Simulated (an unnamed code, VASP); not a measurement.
**Ir: VASP beside the unnamed code**

```
Ir
1.0
     0.00000    1.85698    2.00609
     1.85698    0.00000    2.00609
     1.85698    1.85698    0.00000
Ir
1
Direct
  0.00000 0.00000 0.00000
```

Alike in both runs: task single point; functional LDA; k mesh 22 × 22 × 22; occupations gaussian, width 0.15 eV; no spin polarisation.

|  | VASP | unnamed code |
| --- | --- | --- |
| version | VASP 6.6.1 | unnamed code |
| potentials or method | VASP PAW LDA potentials, release 64 (Ir_sv_GW) | scalar-relativistic, plane waves, PAW |
| plane-wave cutoff (eV) | 560 | 420 |
| valence electrons in the cell | 17 | 17 |

```tsv
	VASP	unnamed code	unnamed code less VASP
gap on the k mesh at the Fermi level (eV)	none	none	-
pressure (GPa)	1.4	1.7	+0.35
traceless stress, the component that is largest in VASP (GPa)	-20.76	-20.79	-0.032
```

The unnamed code warns that its potentials were made for another functional, while VASP's fit it. LDA's correlation is that of Perdew and Zunger in VASP and of Perdew and Wang (1992) in the unnamed code. A gap of «none» marks a metal or a gap that the smearing closes.

Spin-orbit coupling is off throughout.

Cost of the runs:

- unnamed code: 9 s of wall time on 1 thread of an Intel Xeon Platinum 8223CL (Skylake/Cascade Lake), started by `dft run input.yaml --threads 1 --pin off --max-ram 2048MiB --backend cpu --events-out ev --progress --plain --runs-dir out`.

Each time is that of a single run on a shared host, so it is rough. A time includes anything else that the run computed. The unnamed code was a development build.
